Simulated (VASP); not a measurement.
TeRu: single point with PBE

Crystal: TeRu.

```xyz
2
Lattice="0.0000 2.9458 2.9458 2.9458 0.0000 2.9458 2.9458 2.9458 0.0000" Properties=species:S:1:pos:R:3 pbc="T T T"
Ru    0.0000    0.0000    0.0000
Te    1.4729    1.4729    1.4729
```

| Item | Value |
| --- | --- |
| Program | VASP 6.6.1 |
| Task | single point |
| Functional | PBE |
| Potentials or basis | VASP PAW PBE potentials, release 64 (Ru_pv, Te) |
| Cutoff | 500 eV |
| k mesh | 10 × 10 × 10 |
| Occupations | gaussian, width 0.05 eV |
| Spin | no spin polarisation |
| Dipole correction | no |
| Further INCAR settings | ALGO = Normal; EDIFF = 1e-06; NBANDS = 17 |

```json
{
  "Pressure": "-0.2 GPa",
  "Band gap on the k mesh": "zero (bands 10 and 11 overlap by 3.29 eV)"
}
```

Levels at points of the mesh, in eV from the Fermi level:
```csv
k point,band 8,band 9,band 10,band 11,band 12,band 13
"(0.00, 0.00, 0.00)",-1.44,-1.44,2.92,3.63,3.63,3.63
"(0.50, 0.00, 0.00)",-1.30,-1.30,-1.08,1.70,1.70,4.14
"(0.50, 0.50, 0.00)",-1.76,-1.11,-0.85,-0.33,-0.33,4.83
```

It took 28 s on 1 thread of Intel(R) Xeon(R) Processor (Emerald Rapids) (shared host), peak memory 0.19 GiB.

Caveat: spin-orbit coupling is left out, which moves the levels of the heavy elements.
